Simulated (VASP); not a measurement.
# Be: single point with PBE

Be:

```xyz
2
Lattice="2.2626 0.0000 0.0000 -1.1313 1.9595 0.0000 0.0000 0.0000 3.5666" Properties=species:S:1:pos:R:3 pbc="T T T"
Be    0.0000    1.3063    0.8917
Be    1.1313    0.6532    2.6750
```

```json
{
 "Program": "VASP 6.6.1",
 "Task": "single point",
 "Functional": "PBE",
 "Potentials or basis": "VASP PAW PBE potentials, release 64 (Be)",
 "Cutoff": "520 eV",
 "k mesh": "21 × 21 × 12",
 "Occupations": "gaussian, width 0.1 eV",
 "Spin": "no spin polarisation"
}
```

```json
{
 "Pressure": "0.2 GPa",
 "Band gap on the k mesh": "zero (bands 2 and 3 overlap by 2.09 eV)"
}
```

Levels at points of the mesh, in eV from the Fermi level:
| k point | band 1 | band 2 | band 3 | band 4 | band 5 |
| --- | --- | --- | --- | --- | --- |
| (0.00, 0.00, 0.00) | -11.39 | -4.49 | 1.05 | 15.98 | 15.98 |
| (0.00, 0.00, 0.50) | -9.23 | -9.23 | 10.64 | 10.64 | 17.62 |

Wall time 20 s on 1 thread of Intel(R) Xeon(R) Platinum 8559C (Emerald Rapids), on a shared host, peak memory 0.15 GiB.
